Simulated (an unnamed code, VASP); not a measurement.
One calculation of MoS2, two programs

```
CELL_PARAMETERS angstrom
1.56712 0.84144 5.95499
-1.56712 0.84144 5.95499
0.00000 -1.68288 5.95499
ATOMIC_POSITIONS crystal
Mo 0.00000 0.00000 0.00000
S 0.78124 0.78124 0.70663
S 0.21876 0.21876 0.29337
```

Change from the starting cell: mode 7 frozen in at +0.135 Å, normal strain along y -0.0700.

Alike in both runs: task single point; functional PBE; dispersion D3(BJ); k mesh 15 × 15 × 15; occupations gaussian, width 0.15 eV; no spin polarisation.

|  | VASP | unnamed code |
| --- | --- | --- |
| version | VASP 6.6.1 | unnamed code |
| potentials or method | VASP PAW PBE potentials, release 64 (Mo_sv, S) | scalar-relativistic, plane waves, PAW |
| plane-wave cutoff (eV) | 520 | 420 |
| valence electrons in the cell | 26 | 26 |

```csv
,VASP,unnamed code,unnamed code less VASP
gap on the k mesh at the Fermi level (eV),none,none,-
pressure (GPa),15.5,15.7,+0.18
"traceless stress, the component that is largest in VASP (GPa)",-19.82,-19.94,-0.126
rms of the force components (eV/Å),1.121,1.131,+0.0106
```

Atom by atom the forces differ by 0.013 eV/Å (rms over components). A gap of «none» marks a metal or a gap that the smearing closes.

Run times:

- unnamed code: 38 s of wall time on 2 threads of an Arm Neoverse N1, started by `dft run input.yaml --threads 2 --pin off --max-ram 4096MiB --backend cpu --events-out ev --progress --plain --runs-dir out`.

Each run was timed once on a shared host, so it is rough. A time includes anything else that the run computed. The unnamed code was a development build.
